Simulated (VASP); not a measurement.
# SnTe (Fm-3m) in VASP: a series of runs

The runs below take SnTe through single point, with HSE06, PBEsol-based global hybrid with 25 % exact exchange.

Everything below comes from runs of VASP 6.6.1. Logs are shortened: lines on timing, memory, paths and dates and some standing lists are left out, and cuts for length are marked.

**1. The cell of the first run**

It takes space group Fm-3m (No. 225, cubic). Conventional cell: a = 6.259 Å, b = 6.259 Å, c = 6.259 Å, α = 90.00°, β = 90.00°, γ = 90.00°. Within 4.1 Å of Te (site symmetry m-3m) lie 6 Sn at 3.13 Å. Within 4.1 Å of Sn (site symmetry m-3m) lie 6 Te at 3.13 Å.

**2. Single point, HSE06**

POSCAR reads:

```
SnTe
1.0
    0.0000000000      3.1297027185      3.1297027185
    3.1297027185      0.0000000000      3.1297027185
    3.1297027185      3.1297027185      0.0000000000
Te Sn
1 1
Direct
    0.5000000000      0.5000000000      0.5000000000
    0.0000000000      0.0000000000      0.0000000000
```

INCAR.step1 reads:

```
ALGO = Normal
EDIFF = 1E-5
ENCUT = 520
GGA = PE
ISIF = 2
ISMEAR = -1
LASPH = True
LCHARG = False
LREAL = False
LWAVE = True
NBANDS = 17
NELM = 100
PREC = Accurate
SIGMA = 0.05
```

INCAR.step2 reads:

```
ALGO = Normal
EDIFF = 1E-7
ENCUT = 520
GGA = PE
HFSCREEN = 0.2079
ISIF = 2
ISMEAR = -1
ISTART = 1
LASPH = True
LCHARG = False
LHFCALC = True
LREAL = False
LWAVE = False
NBANDS = 17
NELM = 100
PREC = Accurate
PRECFOCK = Normal
SIGMA = 0.05
```

KPOINTS reads:

```
k-points
0
Gamma
  4 4 4
```

Potentials or basis: VASP PAW PBE potentials, release 64 (Te, Sn_d).

Started as:

```bash
$ cat potpaw_PBE.64/Te/POTCAR potpaw_PBE.64/Sn_d/POTCAR > POTCAR
$ cp INCAR.step1 INCAR
$ mpirun -np 1 vasp_std > vasp.out
$ cp INCAR.step2 INCAR
$ mpirun -np 1 vasp_std > vasp.out
```

OUTCAR:

```text
EDIFF = 1E-7
   ENCUT = 520
   GGA = PE
   HFSCREEN = 0.2079
   ISIF = 2
   ISMEAR = -1
   ISTART = 1
   LASPH = True
   LHFCALC = True
   LREAL = False
   NELM = 100
   PREC = Accurate
   PRECFOCK = Normal

 ion  position               nearest neighbor table
   1  0.500  0.500  0.500-   2 3.13   2 3.13   2 3.13   2 3.13   2 3.13   2 3.13
   2  0.000  0.000  0.000-   1 3.13   1 3.13   1 3.13   1 3.13   1 3.13   1 3.13

  LATTYP: Found a face centered cubic cell.
 ALAT       =     6.2594054370

  Lattice vectors:

 A1 = (   0.0000000000,   3.1297027185,   3.1297027185)
 A2 = (   3.1297027185,   0.0000000000,   3.1297027185)
 A3 = (   3.1297027185,   3.1297027185,   0.0000000000)

Analysis of symmetry for initial positions (statically):
=====================================================================
 Subroutine PRICEL returns:
 Original cell was already a primitive cell.

 Routine SETGRP: Setting up the symmetry group for a
 face centered cubic supercell.

 Subroutine GETGRP returns: Found 48 space group operations
 (whereof 48 operations were pure point group operations)
 out of a pool of 48 trial point group operations.

The static configuration has the point symmetry O_h .

Analysis of symmetry for dynamics (positions and initial velocities):
=====================================================================
 Subroutine PRICEL returns:
 Original cell was already a primitive cell.

 Routine SETGRP: Setting up the symmetry group for a
 face centered cubic supercell.

 Subroutine GETGRP returns: Found 48 space group operations
 (whereof 48 operations were pure point group operations)
 out of a pool of 48 trial point group operations.

The dynamic configuration has the point symmetry O_h .

 Subroutine INISYM returns: Found 48 space group operations
 (whereof 48 operations are pure point group operations),
 and found     1 'primitive' translations

----------------------------------------------------------------------------------------

                                     Primitive cell

  volume of cell :      61.3111

  direct lattice vectors                    reciprocal lattice vectors
     0.000000000  3.129702718  3.129702718    -0.159759583  0.159759583  0.159759583
[... 72 lines left out ...]
   NSW    =      0    number of steps for IOM
   IBRION =     -1    ionic relax: 0-MD 1-quasi-New 2-CG
   NFREE  =      0    steps in history (QN), initial steepest desc. (CG)
   ISIF   =      2    stress and relaxation
   ISYM   =      3    0-nonsym 1-usesym 2-fastsym
   POTIM  = 0.5000    time-step for ionic-motion
   TEBEG  =    0.0;   TEEND  =   0.0 temperature during run
   PSTRESS=    0.0 pullay stress
   NELECT =      20.0000    total number of electrons
   NUPDOWN=      -1.0000    fix difference up-down
   EMIN   =  10.00;   EMAX   =-10.00  energy-range for DOS
   EFERMI =   0.00;   METHOD = LEGACY
   ISMEAR =    -1;   SIGMA  =   0.05  broadening in eV -4-tet -1-fermi 0-gaus
   EFERMI_NEDOS =   21; number of points for ismear=-14 and -15
   IALGO  =     38    algorithm
   IMIX   =      1    mixing-type and parameters
     AMIX     =   0.40;   BMIX     =  1.00
     AMIX_MAG =   1.60;   BMIX_MAG =  1.00
  volume/ion in A,a.u.               =      30.66       206.87
  Fermi-wavevector in a.u.,A,eV,Ry     =   1.126951  2.129629 17.279655  1.270019
  Thomas-Fermi vector in A             =   2.263635
   LORBIT       =      0    0 simple, 1 ext, 2 COOP (PROOUT), +10 PAW based schemes
   GGA     = PE    functional components
   LHFCALC =     T    Hartree Fock is set to
   PRECFOCK=normal    Normal, Fast or Accurate (Low or Medium for compatibility)
   ENCUT4O =  -1.0   cutoff for four orbital integrals eV
   NKREDX  =     1    reduce k-point grid by
   NKREDY  =     1    reduce k-point grid by
   NKREDZ  =     1    reduce k-point grid by
   AEXX    =    0.2500 exact exchange contribution
   HFSCREEN=    0.2079 screening length (either q_TF or 0.3 A-1)
   HFSCREENC=   0.2079 screening length for correlation (either q_TF or 0.3 A-1)
   ENCUTFOCK=  -1.0 apply spherical cutoff to Coloumb kernel
   IVDW    =     0    specifies the selected vdW correction
   LEPSILON=     F    determine dielectric tensor
   LRPA    =     F    only Hartree local field effects (RPA)
 non-spin polarized calculation
  energy-cutoff  :      520.00
  volume of cell :       61.31
 maximum number of plane-waves:      1676
 NGX is ok and might be reduce to    36

 number of electron      19.9999997 magnetization

 Free energy of the ion-electron system (eV)
  ---------------------------------------------------
  ext. energy  EPLUGINS =         0.00000000
  ---------------------------------------------------
  free energy    TOTEN  =        -9.01362559 eV

  energy without entropy =       -9.00637887  energy(sigma->0) =       -9.01000223

 E-fermi :   7.2497     XC(G=0):  -8.0055

 val. band max:        7.1976127721   @ k =   0.5000   0.0000   0.0000
 cond. band min:       7.3021074500   @ k =   0.5000   0.0000   0.0000
 fundamental gap:      0.1044946779
 Fermi energy:         7.2496533631

 k-point     1 :       0.0000    0.0000    0.0000
  band No.  band energies     occupation
      1     -17.2440      2.00000
      2     -17.2440      2.00000
      3     -17.2289      2.00000
      4     -17.2289      2.00000
      5     -17.2289      2.00000
      6      -7.3407      2.00000
[... 137 lines left out ...]
      4     -17.2253      2.00000
      5     -17.2168      2.00000
      6      -5.3670      2.00000
[... 9 lines left out ...]
     16      18.2089      0.00000
     17      18.9128      0.00000

------------------------ aborting loop because EDIFF is reached ----------------------------------------

  FORCE on cell =-STRESS in cart. coord.  units (eV):
  Direction    XX          YY          ZZ          XY          YZ          ZX
  --------------------------------------------------------------------------------------
  -------------------------------------------------------------------------------------
  Total        0.5178749      0.5178749      0.5178749      0.0000000      0.0000000     -0.0000000
  in kB       13.5330649     13.5330649     13.5330649      0.0000000      0.0000000     -0.0000000
  external PRESSURE =      13.5330649 kB  Pullay stress =       0.0000000 kB

 VOLUME and BASIS-vectors are now :
 -----------------------------------------------------------------------------
  energy-cutoff  :      520.00
  volume of cell :       61.31
      direct lattice vectors                 reciprocal lattice vectors
     0.000000000  3.129702718  3.129702718    -0.159759583  0.159759583  0.159759583
     3.129702718  0.000000000  3.129702718     0.159759583 -0.159759583  0.159759583
     3.129702718  3.129702718  0.000000000     0.159759583  0.159759583 -0.159759583

 POSITION                                       TOTAL-FORCE (eV/Angst)
 -----------------------------------------------------------------------------------
      3.12970      3.12970      3.12970        -0.000000      0.000000      0.000000
      0.00000      0.00000      0.00000         0.000000     -0.000000      0.000000
 -----------------------------------------------------------------------------------
    total drift:                               -0.000000      0.000002      0.000001

  FREE ENERGIE OF THE ION-ELECTRON SYSTEM (eV)
  ---------------------------------------------------
  free  energy   TOTEN  =        -9.0136255878 eV

  energy  without entropy=       -9.0063788704  energy(sigma->0) =       -9.01000223
```

OSZICAR.step1:

```text
N       E                     dE             d eps       ncg     rms          rms(c)
DAV:   1     0.127640855562E+03    0.12764E+03   -0.96970E+03   272   0.135E+03
DAV:   2     0.354096618416E+01   -0.12410E+03   -0.12073E+03   280   0.338E+02
DAV:   3    -0.726116729610E+01   -0.10802E+02   -0.10743E+02   342   0.883E+01
DAV:   4    -0.756030191673E+01   -0.29913E+00   -0.29900E+00   323   0.155E+01
DAV:   5    -0.757320459894E+01   -0.12903E-01   -0.12902E-01   399   0.305E+00    0.627E+00
DAV:   6    -0.752859210063E+01    0.44612E-01   -0.10187E-01   372   0.231E+00    0.397E+00
DAV:   7    -0.752937601559E+01   -0.78391E-03   -0.50095E-02   350   0.125E+00    0.626E-01
DAV:   8    -0.752851406066E+01    0.86195E-03   -0.84618E-03   353   0.743E-01    0.199E-01
DAV:   9    -0.752863843946E+01   -0.12438E-03   -0.51685E-04   373   0.217E-01    0.112E-01
DAV:  10    -0.752862722434E+01    0.11215E-04   -0.71156E-05   354   0.847E-02    0.450E-02
DAV:  11    -0.752862707077E+01    0.15357E-06   -0.11736E-05   276   0.313E-02
   1 F= -.75286271E+01 E0= -.75255673E+01  d E =-.611952E-02
```

It took 19 min on 1 thread of Intel Xeon Platinum 8488C (Sapphire Rapids), shared host; peak memory 0.31 GiB.

Results:

```yaml
Free_energy: -9.0136 eV
Pressure: 1.4 GPa
Band_gap_on_the_k_mesh: 0.10 eV
```

Caveat: the k points lie up to 0.43 Å⁻¹ apart; the PAW data sets were made with another functional, which shifts forces and pressure a little; spin-orbit coupling is left out, which moves the levels of the heavy elements. A k mesh can miss the band edges.

[end of part 1 of 2]
